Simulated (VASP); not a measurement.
A run of VASP 6.6.1 is set up as follows.

The input INCAR:

```
SYSTEM = In2P3
PREC = Accurate
ENCUT = 600
EDIFF = 1E-6
ISMEAR = 0
SIGMA = 0.1
LREAL = .FALSE.
LASPH = .TRUE.
NELM = 80
ALGO = Normal
ISIF = 3
LWAVE = .FALSE.
LCHARG = .FALSE.
GGA = PE
IBRION = 2
NSW = 100
EDIFFG = -0.01
```

File KPOINTS:

```
Automatic mesh
0
G
  12 12 4
  0 0 0
```

POSCAR

```
In2P3
1.0
    3.7896796402      0.0000000000      0.0000000000
   -1.8948398201      3.2819588406      0.0000000000
    0.0000000000      0.0000000000      8.8971105277
In P
2 3
Direct
    0.3333333333      0.6666666667      0.1759786852
    0.6666666667      0.3333333333      0.8240213148
    0.0000000000      0.0000000000      0.0000000000
    0.3333333333      0.6666666667      0.5585885070
    0.6666666667      0.3333333333      0.4414114930
```

Potentials or basis: VASP PAW PBE potentials, release 64 (In_d, P).

Run with:

```sh
$ cat potpaw_PBE.64/In_d/POTCAR potpaw_PBE.64/P/POTCAR > POTCAR
$ mpirun -np 1 vasp_std > vasp.out
```

**Question.** What does it give for the relaxed volume?

**Answer.** 22.18 Å³/atom.

**Question.** What does it give for the relaxed cell?

**Answer.** a = 3.799 Å, b = 3.799 Å, c = 8.871 Å, α = 90.00°, β = 90.00°, γ = 120.00°.

**Question.** What does it give for the space group after relaxing (to 0.1 Å)?

**Answer.** P-3m1 (No. 164).

Final structure:
```
CELL_PARAMETERS angstrom
3.79899 0.00000 0.00000
-1.89949 3.29002 0.00000
0.00000 0.00000 8.87138
ATOMIC_POSITIONS crystal
In 0.33333 0.66667 0.17709
In 0.66667 0.33333 0.82291
P 0.00000 0.00000 0.00000
P 0.33333 0.66667 0.55875
P 0.66667 0.33333 0.44125
```

Caveat: an odd number of electrons without spin polarisation forces a metal; a magnetic or distorted state may lie lower.

Run time: the PBE cell relaxation behind this (5 atoms in its input) took 9.3 min (wall time) on one MPI rank of Intel Xeon Platinum 8488C (Sapphire Rapids). The host was shared, so the time is rough.
